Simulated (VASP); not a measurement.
A run of VASP 6.6.1 is set up as follows.

Contents of INCAR:

```
PREC = Accurate ; ENCUT = 400
EDIFF = 1E-6 ; ISMEAR = 0
SIGMA = 0.02 ; LREAL = F
LASPH = T ; NELM = 120
ALGO = Normal ; ISIF = 2
LWAVE = F ; LCHARG = T
LDIPOL = T ; IDIPOL = 3
DIPOL = 0.5 0.5 0.500 ; GGA = PE
IVDW = 12 ; LELF = T
LVHAR = T ; LVACPOTAV = T
NBANDS = 19 ; GGA_COMPAT = F
NELMDL = -8
```

KPOINTS

```
Automatic mesh
0
Gamma
  9 9 1
```

The input POSCAR:

```
ZrS2
1.0
    3.5880000000      0.0000000000      0.0000000000
   -1.7940000000      3.1072991488      0.0000000000
    0.0000000000      0.0000000000     32.0000000000
Zr S
1 2
Direct
    0.0000000000      0.0000000000      0.5000000000
    0.3333333333      0.6666666667      0.5426250000
    0.6666666667      0.3333333333      0.4573750000
```

Potentials or basis: VASP PAW PBE potentials, release 64 (Zr_sv, S).

Run with:

```console
$ cat potpaw_PBE.64/Zr_sv/POTCAR potpaw_PBE.64/S/POTCAR > POTCAR
$ mpirun -np 1 vasp_std > vasp.out
```

Q: Predict the band gap on the k mesh.

A: 1.31 eV (least direct gap 1.68 eV).

Q: Predict the largest force.

A: 1.572 eV/Å.

Forces on the atoms (eV/Å):
```
Zr   0.000  0.000  0.000
S    0.000  0.000  1.572
S    0.000  0.000 -1.572
```

The PBE+D3(BJ) single point behind this (3 atoms in its input) needed 74 s (wall time) on one MPI rank of Intel Xeon 8481C. The host was shared with other jobs.
